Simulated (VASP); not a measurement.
Wanted: the native input for a VASP 6.6.1 run.

```
Task                   : relaxation of cell and atoms
Functional             : LDA
Potentials or basis    : VASP PAW LDA potentials, release 64 (Ti_sv, Rh_pv)
Cutoff                 : 500 eV
k mesh                 : 5 × 5 × 5
Occupations            : gaussian, width 0.05 eV
Spin                   : no spin polarisation
Dipole correction      : no
Further INCAR settings : ALGO = Normal; EDIFF = 1e-07; IBRION = 2; EDIFFG = -0.01; NSW = 80; ISIF = 3
```

The structure of TiRh3 lies in POSCAR:

```
TiRh3
1.0
    3.8220000000      0.0000000000      0.0000000000
    0.0000000000      3.8220000000      0.0000000000
    0.0000000000      0.0000000000      3.8220000000
Ti Rh
1 3
Direct
    0.0000000000      0.0000000000      0.0000000000
    0.0000000000      0.5000000000      0.5000000000
    0.5000000000      0.0000000000      0.5000000000
    0.5000000000      0.5000000000      0.0000000000
```

The input as run:

INCAR

```
PREC = Accurate
ENCUT = 500
EDIFF = 1E-7
ISMEAR = 0
SIGMA = 0.05
LREAL = False
LASPH = True
NELM = 120
ALGO = Normal
ISIF = 3
LWAVE = False
LCHARG = False
GGA = CA
IBRION = 2
NSW = 80
EDIFFG = -0.01
GGA_COMPAT = False
NELMIN = 4
```

KPOINTS

```
Automatic mesh
0
Gamma
  5 5 5
```

Potentials or basis: VASP PAW LDA potentials, release 64 (Ti_sv, Rh_pv).

Launch:

```console
$ cat potpaw_LDA.64/Ti_sv/POTCAR potpaw_LDA.64/Rh_pv/POTCAR > POTCAR
$ mpirun -np 1 vasp_std > vasp.out
```

Results of the run:

The relaxed volume is 13.44 Å³/atom. The relaxed cell is a = 3.774 Å, b = 3.774 Å, c = 3.774 Å, α = 90.00°, β = 90.00°, γ = 90.00°. The space group after relaxing (to 0.1 Å) is Pm-3m (No. 221), the energy gained by relaxing is 16.4 meV/atom and the ionic steps are 4. The pressure after relaxing is -0.1 GPa and the band gap on the k mesh is zero (an odd number of electrons rules out a gap without spin polarisation).

Run time: 47 s on 1 thread of Intel Xeon 8481C, with other jobs on the host, peak memory 0.15 GiB.
